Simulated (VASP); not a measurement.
Here is a VASP 6.6.1 calculation.

The input INCAR:

```
PREC = Accurate
ENCUT = 400
EDIFF = 1E-6
ISMEAR = 0
SIGMA = 0.01
LREAL = F
LASPH = T
NELM = 120
ALGO = Normal
ISIF = 2
LWAVE = F
LCHARG = F
LDIPOL = T
IDIPOL = 3
DIPOL = 0.5 0.5 0.294
GGA = PE
NBANDS = 18
GGA_COMPAT = F
NELMDL = -8
```

Contents of KPOINTS:

```
regular mesh
0
Gamma
  6 6 1
```

POSCAR

```
Te2Pd
1.0
    3.9875891436      0.0000000000      0.0000000000
   -1.9937945718      3.4533534982      0.0000000000
    0.0000000000      0.0000000000     30.6184551592
Pd Te
1 2
Direct
    0.0000000000      0.0000000000      0.2939403687
    0.3333333333      0.6666666667      0.3393655954
    0.6666666667      0.3333333333      0.2485151420
```

Potentials or basis: VASP PAW PBE potentials, release 64 (Pd, Te).

Run with:

```bash
$ cat potpaw_PBE.64/Pd/POTCAR potpaw_PBE.64/Te/POTCAR > POTCAR
$ mpirun -np 1 vasp_std > vasp.out
```

(1) Estimate the largest force.

(2) Predict the band gap on the k mesh.

Answers

(1) 0.074 eV/Å.

(2) 0.43 eV, indirect (least direct gap 0.84 eV).

Caveat: spin-orbit coupling is left out, which moves the levels of the heavy elements.

Run time: the PBE single point behind this (3 atoms in its input) took 49 s of wall time on one MPI rank of AMD EPYC 9R45 (Zen 5). The host was shared, so the time is rough.
